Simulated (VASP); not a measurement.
# TiCo3 (Pm-3m) in VASP: a series of runs

The runs below take TiCo3 through single point, relaxation of cell and atoms, with LDA.

Program: VASP 6.6.1. These are calculated values, not measurements. Logs are shortened: lines on timing, memory, paths and dates and some standing lists are left out, and cuts for length are marked.

### Step 1. The cell of the first run

The structure is cubic, space group Pm-3m (No. 221). The conventional cell has a = 3.471 Å, b = 3.471 Å, c = 3.471 Å, α = 90.00°, β = 90.00°, γ = 90.00°. Ti (site symmetry m-3m) has 12 Co at 2.45 Å within 3.2 Å. Co (site symmetry 4/mmm) has 4 Ti at 2.45 Å and 8 Co at 2.45 Å within 3.2 Å.

### Step 2. Single point, LDA (10.45 Å³/atom)

Contents of INCAR:

```
PREC = Accurate
ENCUT = 520
EDIFF = 1E-6
ISMEAR = -1
SIGMA = 0.15
LREAL = F
LASPH = T
NELM = 60
ALGO = Fast
ISIF = 2
LWAVE = F
LCHARG = T
GGA = CA
LELF = T
LVHAR = T
NBANDS = 28
```

Contents of KPOINTS:

```
Automatic mesh
0
Gamma
  12 12 12
```

Contents of POSCAR:

```
TiCo3
1.0
    3.4707694716      0.0000000000      0.0000000000
    0.0000000000      3.4707694716      0.0000000000
    0.0000000000      0.0000000000      3.4707694716
Ti Co
1 3
Direct
    0.0000000000      0.0000000000      0.0000000000
    0.0000000000      0.5000000000      0.5000000000
    0.5000000000      0.0000000000      0.5000000000
    0.5000000000      0.5000000000      0.0000000000
```

Potentials or basis: VASP PAW LDA potentials, release 64 (Ti_sv, Co).

Command:

```
> cat potpaw_LDA.64/Ti_sv/POTCAR potpaw_LDA.64/Co/POTCAR > POTCAR
> mpirun -np 1 vasp_std > vasp.out
```

OUTCAR:

```text
PREC = Accurate
   ENCUT = 520
   EDIFF = 1E-6
   ISMEAR = -1
   LREAL = F
   LASPH = T
   NELM = 60
   ISIF = 2
   GGA = CA

 ion  position               nearest neighbor table
   1  0.000  0.000  0.000-   2 2.45   3 2.45   4 2.45   2 2.45   3 2.45   2 2.45   4 2.45   2 2.45
                             3 2.45   4 2.45   3 2.45   4 2.45
   2  0.000  0.500  0.500-   1 2.45   3 2.45   4 2.45   1 2.45   4 2.45   1 2.45   3 2.45   1 2.45
                             3 2.45   4 2.45   4 2.45   3 2.45
   3  0.500  0.000  0.500-   1 2.45   2 2.45   4 2.45   1 2.45   4 2.45   2 2.45   4 2.45   4 2.45
                             1 2.45   2 2.45   1 2.45   2 2.45
   4  0.500  0.500  0.000-   1 2.45   2 2.45   3 2.45   2 2.45   3 2.45   1 2.45   3 2.45   3 2.45
                             1 2.45   2 2.45   2 2.45   1 2.45

  LATTYP: Found a simple cubic cell.
 ALAT       =     3.4707694716

  Lattice vectors:

 A1 = (   3.4707694716,   0.0000000000,   0.0000000000)
 A2 = (   0.0000000000,   3.4707694716,   0.0000000000)
 A3 = (   0.0000000000,   0.0000000000,   3.4707694716)

Analysis of symmetry for initial positions (statically):
=====================================================================
 Subroutine PRICEL returns:
 Original cell was already a primitive cell.

 Routine SETGRP: Setting up the symmetry group for a
 simple cubic supercell.

 Subroutine GETGRP returns: Found 48 space group operations
 (whereof 48 operations were pure point group operations)
 out of a pool of 48 trial point group operations.

The static configuration has the point symmetry O_h .

Analysis of symmetry for dynamics (positions and initial velocities):
=====================================================================
 Subroutine PRICEL returns:
 Original cell was already a primitive cell.

 Routine SETGRP: Setting up the symmetry group for a
 simple cubic supercell.

 Subroutine GETGRP returns: Found 48 space group operations
 (whereof 48 operations were pure point group operations)
 out of a pool of 48 trial point group operations.

The dynamic configuration has the point symmetry O_h .

 Subroutine INISYM returns: Found 48 space group operations
 (whereof 48 operations are pure point group operations),
 and found     1 'primitive' translations

----------------------------------------------------------------------------------------

                                     Primitive cell

  volume of cell :      41.8097

  direct lattice vectors                    reciprocal lattice vectors
     3.470769472  0.000000000  0.000000000     0.288120547  0.000000000  0.000000000
     0.000000000  3.470769472  0.000000000     0.000000000  0.288120547  0.000000000
     0.000000000  0.000000000  3.470769472     0.000000000  0.000000000  0.288120547

  length of vectors
     3.470769472  3.470769472  3.470769472     0.288120547  0.288120547  0.288120547

  position of ions in fractional coordinates (direct lattice)
     0.000000000  0.000000000  0.000000000
     0.000000000  0.500000000  0.500000000
     0.500000000  0.000000000  0.500000000
     0.500000000  0.500000000  0.000000000

  ion indices of the primitive-cell ions
   primitive index   ion index
                 1           1
                 2           2
                 3           3
                 4           4

----------------------------------------------------------------------------------------

 KPOINTS: Automatic mesh

Automatic generation of k-mesh.
 Grid dimensions read from file:
 generate k-points for:   12   12   12

 Generating k-lattice:

  Cartesian coordinates                     Fractional coordinates (reciprocal lattice)
     0.024010046  0.000000000  0.000000000     0.083333333  0.000000000  0.000000000
     0.000000000  0.024010046  0.000000000     0.000000000  0.083333333  0.000000000
     0.000000000  0.000000000  0.024010046     0.000000000  0.000000000  0.083333333

  Length of vectors
     0.024010046  0.024010046  0.024010046

  Shift w.r.t. Gamma in fractional coordinates (k-lattice)
     0.000000000  0.000000000  0.000000000

 Subroutine IBZKPT returns following result:
 ===========================================

 Found     84 irreducible k-points:

 Following reciprocal coordinates:
            Coordinates               Weight
  0.000000  0.000000  0.000000      1.000000
  0.083333  0.000000  0.000000      6.000000
  0.166667  0.000000  0.000000      6.000000
  0.250000  0.000000  0.000000      6.000000
  0.333333  0.000000  0.000000      6.000000
  0.416667  0.000000  0.000000      6.000000
[... 16 lines left out ...]
  0.333333  0.333333  0.000000     12.000000
  0.416667  0.333333  0.000000     24.000000
 [... further k-points ...]
   k-points           NKPTS =     84   k-points in BZ     NKDIM =     84   number of bands    NBANDS=     28
   number of dos      NEDOS =    301   number of ions     NIONS =      4
   total plane-waves  NPLWV =  21952
   dimension x,y,z NGX =    28 NGY =   28 NGZ =   28
   dimension x,y,z NGXF=    56 NGYF=   56 NGZF=   56
   ions per type =               1   3
   NGX,Y,Z   is equivalent  to a cutoff of  13.41, 13.41, 13.41 a.u.
   NGXF,Y,Z  is equivalent  to a cutoff of  26.82, 26.82, 26.82 a.u.
 SYSTEM =  unknown system
   PREC   = accura    normal or accurate (medium, high low for compatibility)
   ISTART =      0    job   : 0-new  1-cont  2-samecut
   ICHARG =      2    charge: 1-file 2-atom 10-const
   ISPIN  =      1    spin polarized calculation?
   LNONCOLLINEAR =      F non collinear calculations
   LSORBIT =      F    spin-orbit coupling
   LASPH  =      T    aspherical Exc in radial PAW
   ENCUT  =  520.0 eV  38.22 Ry    6.18 a.u.   6.45  6.45  6.45*2*pi/ulx,y,z
   NELM   =     60;   NELMIN=  2; NELMDL= -5     # of ELM steps
   EDIFF  = 0.1E-05   stopping-criterion for ELM
   LREAL  =      F    real-space projection
   EDIFFG = 0.1E-04   stopping-criterion for IOM
   NSW    =      0    number of steps for IOM
   IBRION =     -1    ionic relax: 0-MD 1-quasi-New 2-CG
   NFREE  =      0    steps in history (QN), initial steepest desc. (CG)
   ISIF   =      2    stress and relaxation
   ISYM   =      2    0-nonsym 1-usesym 2-fastsym
   POTIM  = 0.5000    time-step for ionic-motion
   TEBEG  =    0.0;   TEEND  =   0.0 temperature during run
   PSTRESS=    0.0 pullay stress
   NELECT =      39.0000    total number of electrons
   NUPDOWN=      -1.0000    fix difference up-down
   EMIN   =  10.00;   EMAX   =-10.00  energy-range for DOS
   EFERMI =   0.00;   METHOD = LEGACY
   ISMEAR =    -1;   SIGMA  =   0.15  broadening in eV -4-tet -1-fermi 0-gaus
   EFERMI_NEDOS =   21; number of points for ismear=-14 and -15
   IALGO  =     68    algorithm
   IMIX   =      4    mixing-type and parameters
     AMIX     =   0.40;   BMIX     =  1.00
     AMIX_MAG =   1.60;   BMIX_MAG =  1.00
  volume/ion in A,a.u.               =      10.45        70.54
  Fermi-wavevector in a.u.,A,eV,Ry     =   1.599573  3.022754 34.812305  2.558632
  Thomas-Fermi vector in A             =   2.696844
   LORBIT       =      0    0 simple, 1 ext, 2 COOP (PROOUT), +10 PAW based schemes
   GGA     = CA    functional components
   LHFCALC =     F    Hartree Fock is set to
   AEXX    =    0.0000 exact exchange contribution
   IVDW    =     0    specifies the selected vdW correction
   LEPSILON=     F    determine dielectric tensor
   LRPA    =     F    only Hartree local field effects (RPA)
 non-spin polarized calculation
 RMM-DIIS sequential band-by-band and
  energy-cutoff  :      520.00
  volume of cell :       41.81
 maximum number of plane-waves:      1146
 NGX is ok and might be reduce to    28
   NGX = 13   NGY = 13   NGZ = 13

 number of electron      38.9999965 magnetization

 Free energy of the ion-electron system (eV)
  ---------------------------------------------------
  ext. energy  EPLUGINS =         0.00000000
  ---------------------------------------------------
  free energy    TOTEN  =       -34.57755656 eV

  energy without entropy =      -34.20372124  energy(sigma->0) =      -34.39063890

 E-fermi :  11.3547     XC(G=0): -14.1095

 val. band max:       11.3520291882   @ k =   0.4167   0.0833   0.0000
 cond. band min:      11.3584627223   @ k =   0.3333   0.1667   0.0833
 fundamental gap:      0.0064335341
 Fermi energy:        11.3547366738

 k-point     1 :       0.0000    0.0000    0.0000
  band No.  band energies     occupation
      1     -44.2484      2.00000
      2     -20.9103      2.00000
      3     -20.9103      2.00000
      4     -20.9103      2.00000
      5       2.9729      2.00000
      6       6.5037      2.00000
[... 20 lines left out ...]
     27      15.1794      0.00000
     28      15.1794      0.00000

 k-point     2 :       0.0833    0.0000    0.0000
  band No.  band energies     occupation
      1     -44.2478      2.00000
      2     -20.9170      2.00000
      3     -20.9107      2.00000
      4     -20.9107      2.00000
      5       3.0744      2.00000
      6       6.5532      2.00000
[... 20 lines left out ...]
     27      15.9035      0.00000
     28      15.9038      0.00000

 k-point     3 :       0.1667    0.0000    0.0000
  band No.  band energies     occupation
      1     -44.2464      2.00000
      2     -20.9352      2.00000
      3     -20.9117      2.00000
      4     -20.9117      2.00000
      5       3.3734      2.00000
      6       6.6786      2.00000
[... 20 lines left out ...]
     27      16.8605      0.00000
     28      16.8605      0.00000

 k-point     4 :       0.2500    0.0000    0.0000
  band No.  band energies     occupation
      1     -44.2443      2.00000
      2     -20.9599      2.00000
      3     -20.9132      2.00000
      4     -20.9132      2.00000
      5       3.8535      2.00000
      6       6.8043      2.00000
[... 578 lines left out ...]
     27      18.1505      0.00000
     28      18.3408      0.00000

 k-point    23 :       0.3333    0.3333    0.0000
  band No.  band energies     occupation
      1     -44.2380      2.00000
      2     -20.9792      2.00000
      3     -20.9702      2.00000
      4     -20.9182      2.00000
      5       5.7421      2.00000
      6       7.7816      2.00000
[... 20 lines left out ...]
     27      16.5595      0.00000
     28      18.9432      0.00000

 k-point    24 :       0.4167    0.3333    0.0000
  band No.  band energies     occupation
      1     -44.2370      2.00000
      2     -20.9897      2.00000
      3     -20.9719      2.00000
      4     -20.9191      2.00000
      5       6.3228      2.00000
      6       7.5573      2.00000
[... 20 lines left out ...]
     27      16.7985      0.00000
     28      18.0409      0.00000

 [... further k-points ...]

------------------------ aborting loop because EDIFF is reached ----------------------------------------

  FORCE on cell =-STRESS in cart. coord.  units (eV):
  Direction    XX          YY          ZZ          XY          YZ          ZX
  --------------------------------------------------------------------------------------
  -------------------------------------------------------------------------------------
  Total        1.2704044      1.2704044      1.2704044      0.0000000     -0.0000000      0.0000000
  in kB       48.6827690     48.6827690     48.6827690      0.0000000     -0.0000000      0.0000000
  external PRESSURE =      48.6827690 kB  Pullay stress =       0.0000000 kB

 VOLUME and BASIS-vectors are now :
 -----------------------------------------------------------------------------
  energy-cutoff  :      520.00
  volume of cell :       41.81
      direct lattice vectors                 reciprocal lattice vectors
     3.470769472  0.000000000  0.000000000     0.288120547  0.000000000  0.000000000
     0.000000000  3.470769472  0.000000000     0.000000000  0.288120547  0.000000000
     0.000000000  0.000000000  3.470769472     0.000000000  0.000000000  0.288120547

 POSITION                                       TOTAL-FORCE (eV/Angst)
 -----------------------------------------------------------------------------------
      0.00000      0.00000      0.00000         0.000000      0.000000      0.000000
      0.00000      1.73538      1.73538         0.000000      0.000000      0.000000
      1.73538      0.00000      1.73538         0.000000      0.000000      0.000000
      1.73538      1.73538      0.00000         0.000000      0.000000      0.000000
 -----------------------------------------------------------------------------------
    total drift:                                0.000000      0.000000      0.000000

  FREE ENERGIE OF THE ION-ELECTRON SYSTEM (eV)
  ---------------------------------------------------
  free  energy   TOTEN  =       -34.5775565552 eV

  energy  without entropy=      -34.2037212430  energy(sigma->0) =      -34.39063890
```

Wall time 93 s (1 thread of Intel Xeon Platinum 8488C (Sapphire Rapids), shared host); peak memory 0.2 GiB.

Results:

```yaml
Free_energy: -34.5776 eV
Pressure: 4.9 GPa
Band_gap_on_the_k_mesh: zero (an odd number of electrons rules out a gap without spin polarisation)
```

Caveat: the cell stands under pressure; the run has no spin polarisation.

(Continued in part 2 of 2.)
